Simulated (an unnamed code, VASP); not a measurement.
**NbAs in VASP and in the unnamed code**

Contents of INCAR:

```
PREC = Accurate
ENCUT = 500
EDIFF = 1E-7
ISMEAR = 0
SIGMA = 0.2
LREAL = F
LASPH = T
NELM = 120
ALGO = Normal
ISIF = 3
LWAVE = F
LCHARG = F
GGA = PE
IBRION = 2
NSW = 36
EDIFFG = -0.08
GGA_COMPAT = F
NELMIN = 4
```

File KPOINTS:

```
regular mesh
0
Gamma
  5 5 5
```

The input POSCAR:

```
NbAs
1.0
    3.6135345600      0.0000000000      0.0000000000
    0.0000000000      3.6135345600      0.0000000000
    0.0000000000      0.0000000000      3.6135345600
Nb As
1 1
Direct
    0.0000000000      0.0000000000      0.0000000000
    0.5000000000      0.5000000000      0.5000000000
```

Input for the unnamed code:

```yaml
crystal:
  lattice:
    - [3.61353456, 0.0, 0.0]
    - [0.0, 3.61353456, 0.0]
    - [0.0, 0.0, 3.61353456]
  atoms:
    - { symbol: Nb, position: [0.0, 0.0, 0.0] }
    - { symbol: As, position: [0.5, 0.5, 0.5] }
basis:
  ecutwfc: 420
kpoints:
  mp_grid: { grid: [5, 5, 5] }
hamiltonian:
  xc: pbe
scf:
  occupations: { method: gaussian, width: 0.2 }
  lower_state_search: "off"
output:
  forces: true
  stress: true
  eigenvalues: true
relax:
  adjacent_minimum: "off"
  f_tol: 0.08
  max_steps: 16
  cell: { stress_tol: 0.8 }
```

Alike in both runs: task relaxation of cell and atoms; functional PBE; k mesh 5 × 5 × 5; occupations gaussian, width 0.2 eV; no spin polarisation.

|  | VASP | unnamed code |
| --- | --- | --- |
| version | VASP 6.6.1 | unnamed code |
| potentials or method | VASP PAW PBE potentials, release 64 (Nb_sv, As), cutoff 500 eV | scalar-relativistic, plane waves, PAW |
| valence electrons in the cell | 18 | 28 |

|  | VASP | unnamed code | unnamed code less VASP |
| --- | --- | --- | --- |
| gap on the k mesh at the Fermi level, each at its own relaxed structure (eV) | none | none | - |
| relaxed volume (Å³/atom) | 16.56 | 16.59 | +0.025 |
| relaxed cell length with the largest relative difference (Å) | 3.211 | 3.213 | +0.0016 |

A gap of «none» marks a metal or a gap that the smearing closes. VASP's potentials hold 18 valence electrons a cell and the unnamed code's 28, so a difference there can come from the potentials and not from the codes.

Noted on VASP's run: the volume moved by over 15 %.

How long it took:

|  | VASP | unnamed code |
| --- | --- | --- |
| wall time | not given | 1.9 s |
| run on | 1 core | 1 thread |
| processor | Intel Xeon 8259CL | AMD EPYC 9R45 (Zen 5) |
| launch command | `mpirun -np 1 vasp_std > vasp.out` | `dft run input.yaml --threads 1 --pin off --max-ram 2560MiB --backend cpu --events-out ev --progress --plain --runs-dir out` |

Each time is that of a single run on a shared host, so it is rough. The unnamed code's time covers its whole relaxation, of 6 steps. The unnamed code was a development build. These times show the scale of the cost.
